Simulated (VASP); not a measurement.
# Al16ClO24 (a cell with a defect) in VASP: a series of runs, part 2 of 2

VASP 6.6.1. Earlier steps stand in the parts before.

### 3 Single point, PBE

INCAR

```
SYSTEM = Al16ClO24
PREC = Accurate
ENCUT = 520
EDIFF = 1E-6
ISMEAR = -1
SIGMA = 0.01
LREAL = Auto
LASPH = .TRUE.
NELM = 120
ALGO = Normal
ISIF = 2
LWAVE = .FALSE.
LCHARG = .FALSE.
GGA = PE
NBANDS = 126
NELECT = 200.0
GGA_COMPAT = .FALSE.
```

KPOINTS

```
Automatic mesh
0
Gamma
  1 1 1
  0.25 0.25 0.25
```

POSCAR

```
Al16ClO24
1.0
    2.4039417622      1.3879164235      4.3742070937
   -4.8078835245      2.7758328471      8.7484141875
    0.0000000000     -5.5516656942      8.7484141875
Al O Cl
16 24 1
Direct
    0.6324873904      0.3267802470      0.3393677168
    0.8515208765      0.4320847289      0.4341872302
    0.1597411763      0.0716516455      0.0642538297
    0.3479918400      0.1766407018      0.1969686814
    0.6391851210      0.3104481737      0.7986313543
    0.8329278551      0.4269592629      0.9056555016
    0.1576206462      0.0759178454      0.5823696792
    0.3455521785      0.1821606283      0.7055480068
    0.6456843184      0.8312842740      0.3229828186
    0.8545066967      0.9348698491      0.4235090036
    0.1477920035      0.5754341601      0.0841396442
    0.3495449234      0.6777135851      0.1797369358
    0.6374030755      0.8183317325      0.8212854375
    0.8515905929      0.9155836319      0.9303197378
    0.1319937519      0.5867509455      0.5684117512
    0.3512560415      0.6875369323      0.6735862925
    0.4453650530      0.0309693771      0.3815074473
    0.9458758991      0.1345545910      0.2787325006
    0.0427498977      0.3683734212      0.2620361221
    0.7440020833      0.2228826103      0.0369479728
    0.2456266672      0.2771820460      0.4854526806
    0.5261913991      0.4731317628      0.1412847265
    0.4620228869     -0.0124283372      0.8877497698
    0.9665134166      0.1122817804      0.7878231676
   -0.0147852129      0.3999206591      0.7032536537
    0.7391262055      0.2212203253      0.5474178108
    0.3121052428      0.2414220280      0.8624598208
    0.5307236904      0.4870951145      0.6188562685
    0.4318669273      0.5330491141      0.3792649568
    0.9291101770      0.6325199649      0.2865393092
    0.0516902065      0.8817273208      0.2227772345
    0.7547330410      0.7124425145      0.0415838715
    0.2497179712      0.7900465160      0.4646050438
    0.5448596816      0.9852951475      0.1222370945
    0.4538294443      0.5811274777      0.8608086021
    0.9529134341      0.6370707189      0.7621616969
    0.0588390554      0.8804122237      0.7211711130
    0.7461165017      0.7331625466      0.5205269708
    0.2325640991      0.7807756323      0.9863211472
    0.5643497623      0.9703242889      0.6232169650
    1.1622036732      0.4013820313     -0.0046358648
```

Potentials or basis: VASP PAW PBE potentials, release 64 (Al, O, Cl).

The run is started by

```bash
cat potpaw_PBE.64/Al/POTCAR potpaw_PBE.64/O/POTCAR potpaw_PBE.64/Cl/POTCAR > POTCAR
mpirun -np 1 vasp_std > vasp.out
```

OUTCAR:

```text
SYSTEM = Al16ClO24
   PREC = Accurate
   ENCUT = 520
   EDIFF = 1E-6
   ISMEAR = -1
   LREAL = Auto
   LASPH = .TRUE.
   NELM = 120
   ISIF = 2
   GGA = PE
   NELECT = 200.0

 ion  position               nearest neighbor table
   1  0.632  0.327  0.339-  21 1.85  18 1.89  22 1.90  29 1.95  19 2.01  26 2.03   2 2.71  12 2.82
                             4 2.86   8 2.91  41 3.00   2 3.19  10 3.22
   2  0.852  0.432  0.434-  19 1.78  28 1.81  30 1.86  21 1.89  26 2.06  29 2.07   1 2.71  11 2.80
                             7 2.85  15 2.87   5 2.91   1 3.19   9 3.24
   3  0.160  0.072  0.064-  31 1.85  20 1.88  23 1.89  27 1.90  34 1.97  18 2.15  14 2.77  10 2.86
                             6 2.88   8 2.90   4 2.91  12 3.20   4 3.27
   4  0.348  0.177  0.197-  17 1.77  20 1.88  19 1.91  18 1.96  34 2.03  41 2.22   9 2.75   1 2.86
                             3 2.91   7 3.15   5 3.16  11 3.24   3 3.27
   5  0.639  0.310  0.799-  24 1.78  28 1.81  27 1.84  25 1.97  41 2.22  20 2.37   6 2.80   8 2.83
                             2 2.91  16 2.99   4 3.16  14 3.17   7 3.17   8 3.23   6 3.26
   6  0.833  0.427  0.906-  35 1.80  25 1.91  20 1.91  36 2.03  27 2.08  22 2.18  41 2.20  15 2.74
                             5 2.80  11 2.82   3 2.88   8 3.14  13 3.24   5 3.26  16 3.33
   7  0.158  0.076  0.582-  37 1.86  17 1.88  26 1.91  40 1.92  21 1.93  24 1.93  10 2.80  14 2.82
                             8 2.83   2 2.85   4 3.15   5 3.17  16 3.20   8 3.28
   8  0.346  0.182  0.706-  26 1.84  23 1.89  27 1.94  25 1.94  24 2.03  21 2.16  40 2.24   5 2.83
                             7 2.83  13 2.89   3 2.90   1 2.91   6 3.14   5 3.23  15 3.25   7 3.28
   9  0.646  0.831  0.323-  30 1.83  33 1.84  34 1.91  38 1.93  31 1.98  17 2.00  10 2.70   4 2.75
                            16 2.80  12 2.82  10 3.23   2 3.24  14 3.24
  10  0.855  0.935  0.424-  40 1.84  33 1.84  18 1.88  17 1.96  31 1.98  38 2.00   9 2.70  15 2.78
                             7 2.80   3 2.86  13 3.21   1 3.22   9 3.23
  11  0.148  0.575  0.084-  32 1.84  22 1.89  35 1.91  39 1.96  30 1.99  19 2.00  41 2.40  12 2.61
                            14 2.75   2 2.80   6 2.82   4 3.24  12 3.28  16 3.35
  12  0.350  0.678  0.180-  32 1.85  29 1.86  31 1.90  39 1.93  22 1.96  30 2.00  11 2.61   1 2.82
                             9 2.82  13 2.85  15 3.18   3 3.20  11 3.28
  13  0.637  0.818  0.821-  23 1.80  36 1.80  40 1.83  39 1.89  37 2.13  32 2.18  14 2.74  16 2.84
                            12 2.85   8 2.89  14 3.20  10 3.21   6 3.24
  14  0.852  0.916  0.930-  39 1.85  24 1.91  34 1.93  23 1.94  37 1.95  32 1.95  13 2.74  11 2.75
                             3 2.77   7 2.82   5 3.17  13 3.20   9 3.24   8 3.36
  15  0.132  0.587  0.568-  29 1.83  38 1.83  25 1.91  36 1.92  28 1.95  33 2.03   6 2.74  16 2.76
                            10 2.78   2 2.87  12 3.18  16 3.18   8 3.25
[... 262 lines left out ...]
  ext. energy  EPLUGINS =         0.00000000
  ---------------------------------------------------
  free energy    TOTEN  =      -282.71391982 eV

  energy without entropy =     -282.71391982  energy(sigma->0) =     -282.71391982

 E-fermi :   8.1752     XC(G=0): -11.7957

 val. band max:        7.8525181614   @ k =   0.2500   0.2500   0.2500
 cond. band min:      13.0576250874   @ k =   0.2500   0.2500   0.2500
 fundamental gap:      5.2051069260
 Fermi energy:         8.1752313434

 k-point     1 :       0.2500    0.2500    0.2500
  band No.  band energies     occupation
      1     -12.7211      2.00000
      2     -11.8117      2.00000
      3     -11.7723      2.00000
      4     -11.5919      2.00000
      5     -11.5243      2.00000
      6     -11.3795      2.00000
[... 104 lines left out ...]
    111      15.9899      0.00000
    112      16.0847      0.00000
 [bands above 112 left out]

------------------------ aborting loop because EDIFF is reached ----------------------------------------

  FORCE on cell =-STRESS in cart. coord.  units (eV):
  Direction    XX          YY          ZZ          XY          YZ          ZX
  --------------------------------------------------------------------------------------
  -------------------------------------------------------------------------------------
  Total       45.5913226     39.3099445     39.5782725     -1.8539810     -6.4871235     -4.6122390
  in kB      208.5426722    179.8105515    181.0379308     -8.4804331    -29.6732357    -21.0971870
  external PRESSURE =     189.7970515 kB  Pullay stress =       0.0000000 kB

 VOLUME and BASIS-vectors are now :
 -----------------------------------------------------------------------------
  energy-cutoff  :      520.00
  volume of cell :      350.27
      direct lattice vectors                 reciprocal lattice vectors
     2.403941762  1.387916424  4.374207094     0.207991728  0.120084080  0.076204287
    -4.807883525  2.775832847  8.748414187    -0.103995864  0.060042040  0.038102144
     0.000000000 -5.551665694  8.748414187    -0.000000000 -0.120084080  0.038102144

 POSITION                                       TOTAL-FORCE (eV/Angst)
 -----------------------------------------------------------------------------------
     -0.05066     -0.09913      8.59437        -0.003307     -0.002245     -0.008654
     -0.03041     -0.02923     11.30323        -0.006136      0.000116      0.011449
      0.03952      0.06388      1.88770         0.001411     -0.001871     -0.004140
     -0.01272     -0.12020      4.79068        -0.010313      0.018601     -0.001667
      0.04397     -2.68485     12.49862        -0.012556     -0.006898      0.022113
     -0.05046     -2.68669     15.30166         0.014757     -0.010535      0.033966
[... 33 lines left out ...]
     -3.30854      0.01684     16.40954         0.000182     -0.006300      0.007010
     -1.53987     -4.18663     12.92883         0.009495     -0.003740     -0.014336
 -----------------------------------------------------------------------------------
    total drift:                                0.007868      0.007538      0.004087

  FREE ENERGIE OF THE ION-ELECTRON SYSTEM (eV)
  ---------------------------------------------------
  free  energy   TOTEN  =      -282.7139198223 eV

  energy  without entropy=     -282.7139198223  energy(sigma->0) =     -282.71391982
```

Run time: 3.6 min. Hardware: 1 thread of Intel Xeon 8481C, shared host; peak memory 0.53 GiB.

What came out:

- Free energy: -282.7139 eV
- Largest force: 0.039 eV/Å

Forces on the atoms (eV/Å):
```
Al  -0.003 -0.002 -0.009
Al  -0.006  0.000  0.011
Al   0.001 -0.002 -0.004
Al  -0.010  0.019 -0.002
Al  -0.013 -0.007  0.022
Al   0.015 -0.011  0.034
Al   0.007 -0.001 -0.014
Al   0.015  0.003 -0.013
Al  -0.002  0.000 -0.005
Al   0.002 -0.001  0.004
Al   0.003 -0.004 -0.002
Al  -0.006  0.007  0.012
Al  -0.005 -0.010 -0.005
Al  -0.001  0.010  0.013
Al  -0.005  0.000 -0.006
Al   0.005  0.008  0.004
O   -0.001 -0.007  0.003
O    0.004  0.002 -0.005
O    0.005  0.029 -0.021
O   -0.004 -0.001 -0.002
O   -0.005 -0.004  0.002
O    0.018  0.008 -0.004
O   -0.014 -0.002  0.020
O   -0.003 -0.002  0.001
O    0.005  0.009 -0.004
O    0.002  0.006 -0.001
O   -0.018 -0.006  0.003
O   -0.010 -0.003  0.003
O    0.006  0.002  0.004
O    0.002 -0.004 -0.005
O    0.002 -0.004 -0.002
O    0.000 -0.005 -0.008
O    0.000  0.000  0.000
O   -0.002 -0.001  0.004
O   -0.007 -0.011 -0.018
O    0.014 -0.008  0.000
O    0.000  0.001 -0.007
O    0.004 -0.003  0.001
O   -0.003  0.006  0.002
O    0.000 -0.006  0.007
Cl   0.009 -0.004 -0.014
```

Caveat: the k points lie up to 1.22 Å⁻¹ apart, too coarse for converged energies, forces and pressures; the cell carries a net charge on a neutralising background, which shifts energy and pressure; the cell is charged against a uniform background, so pressure and absolute levels hang on convention.
